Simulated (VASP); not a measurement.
Set up this calculation in VASP 6.6.1, as the native input.

| Property | Result |
| --- | --- |
| Task | single point |
| Functional | PBE |
| Potentials or basis | VASP PAW PBE potentials, release 64 (Al, Si, F) |
| Cutoff | 600 eV |
| k mesh | 4 × 4 × 4 |
| Occupations | gaussian, width 0.15 eV |
| Spin | no spin polarisation |
| Dipole correction | no |
| Further INCAR settings | ALGO = Normal; EDIFF = 1e-06; NBANDS = 21 |

The structure of Al3Si2F lies in POSCAR:

```
Al3Si2F
1.0
   -1.5829706541      2.5373596163      5.9963993040
    1.5829706541     -2.5373596163      5.9963993040
    1.5829706541      2.5373596163     -5.9963993040
Al Si F
3 2 1
Direct
    0.8404002811      0.3404002811      0.5000000000
    0.1595997189      0.6595997189      0.5000000000
    0.5000000000      0.0000000000      0.5000000000
    0.6640119930      0.6640119930      0.0000000000
    0.3359880070      0.3359880070      0.0000000000
    0.0000000000      0.0000000000      0.0000000000
```

The input as run:

INCAR

```
  PREC = Accurate
  ENCUT = 600
  EDIFF = 1E-6
  ISMEAR = 0
  SIGMA = 0.15
  LREAL = False
  LASPH = True
  NELM = 120
  ALGO = Normal
  ISIF = 2
  LWAVE = False
  LCHARG = False
  GGA = PE
  NBANDS = 21
  GGA_COMPAT = False
```

KPOINTS

```
Automatic mesh
0
Gamma
  4 4 4
```

Potentials or basis: VASP PAW PBE potentials, release 64 (Al, Si, F).

The run is started by

```bash
$ cat potpaw_PBE.64/Al/POTCAR potpaw_PBE.64/Si/POTCAR potpaw_PBE.64/F/POTCAR > POTCAR
$ mpirun -np 1 vasp_std > vasp.out
```

It gave:

* Pressure: 0.1 GPa
* Largest force: 0.062 eV/Å
* Band gap on the k mesh: zero (bands 12 and 13 overlap by 3.17 eV)

Caveat: the k points lie up to 0.51 Å⁻¹ apart, too coarse for converged energies and pressures of a metal.

Wall time 110 s on 1 thread of Intel(R) Xeon(R) Processor (Emerald Rapids), with other jobs on the host, peak memory 0.4 GiB.
